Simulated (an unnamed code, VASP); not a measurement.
**One calculation of RuIF, two programs**

INCAR

```
SYSTEM = RuIF
  ALGO = Normal
  DIPOL = 0.5 0.5 0.300
  EDIFF = 1E-6
  ENCUT = 520
  GGA = PE
  IDIPOL = 3
  ISIF = 2
  ISMEAR = 0
  LASPH = .TRUE.
  LCHARG = .TRUE.
  LDIPOL = .TRUE.
  LELF = .TRUE.
  LREAL = .FALSE.
  LVACPOTAV = .TRUE.
  LVHAR = .TRUE.
  LWAVE = .FALSE.
  NBANDS = 21
  NELM = 60
  PREC = Accurate
  SIGMA = 0.01
```

File KPOINTS:

```
k-points
0
G
  12 12 1
  0 0 0
```

The input POSCAR:

```
RuIF
1.0
    3.6367726231      0.0000000000      0.0000000000
   -1.8183863115      3.1495374794      0.0000000000
    0.0000000000      0.0000000000     30.0073011232
Ru F I
1 1 1
Direct
    0.3333333333      0.6666666667      0.3002047148
    0.6666666667      0.3333333333      0.3444501724
    0.6666666667      0.3333333333      0.2551261324
```

Input for the unnamed code:

```yaml
crystal:
  lattice:
    - [3.6367726231, 0.0, 0.0]
    - [-1.8183863115, 3.1495374794, 0.0]
    - [0.0, 0.0, 30.0073011232]
  atoms:
    - { symbol: Ru, position: [0.3333333333, 0.6666666667, 0.3002047148] }
    - { symbol: F, position: [0.6666666667, 0.3333333333, 0.3444501724] }
    - { symbol: I, position: [0.6666666667, 0.3333333333, 0.2551261324] }
  periodic: [true, true, false]
kpoints:
  mp_grid: { grid: [12, 12, 1] }
  band_path:
    path:
      - [0.0, 0.0, 0.0]
      - [0.5, 0.0, 0.0]
      - [0.3333333333, 0.3333333333, 0.0]
      - [0.15625, 0.416667, 0.0]
      - [0.0, 0.401042, 0.0]
      - [0.0833333333, 0.3333333333, 0.0]
    npoints: 1
hamiltonian:
  xc: pbe
scf:
  occupations: { method: fixed }
  n_extra_bands: 4
output:
  forces: true
  stress: true
  eigenvalues: true
```

Alike in both runs: task single point; functional PBE; k mesh 12 × 12 × 1; no spin polarisation.

```csv
,VASP,unnamed code
version,VASP 6.6.1,unnamed code
potentials or method,"VASP PAW PBE potentials, release 64 (Ru_pv, F, I)","plane waves, PAW"
plane-wave cutoff (eV),520,420
occupations,"gaussian, width 0.01 eV",fixed
valence electrons in the cell,28,40
```

The unnamed code gave:

```
gap on the k mesh at the Fermi level (eV) : 0.83
rms of the force components (eV/Å)        : 0.089
```

Problem. What did VASP give for the same quantities?

Solution. gap on the k mesh at the Fermi level (eV): 0.83; rms of the force components (eV/Å): 0.082.

Atom by atom the forces differ by 0.014 eV/Å (rms over components). VASP's potentials hold 28 valence electrons a cell and the unnamed code's 40, so a difference there can come from the potentials and not from the codes.

Spin-orbit coupling is off throughout.

Cost of the runs:

|  | unnamed code | VASP |
| --- | --- | --- |
| wall time | 12 s | not given |
| run on | 2 threads | 1 core |
| processor | Arm Neoverse V1 | Intel Xeon 6975P-C (Granite Rapids) |
| launch command | `dft run input.yaml --threads 2 --pin off --max-ram 2764MiB --backend cpu --events-out ev --progress --plain --runs-dir out` | `mpirun -np 1 vasp_std > vasp.out` |

Each run was timed once on a host shared with other jobs, which can slow it. A time includes anything else that the run computed. The unnamed code was a development build.
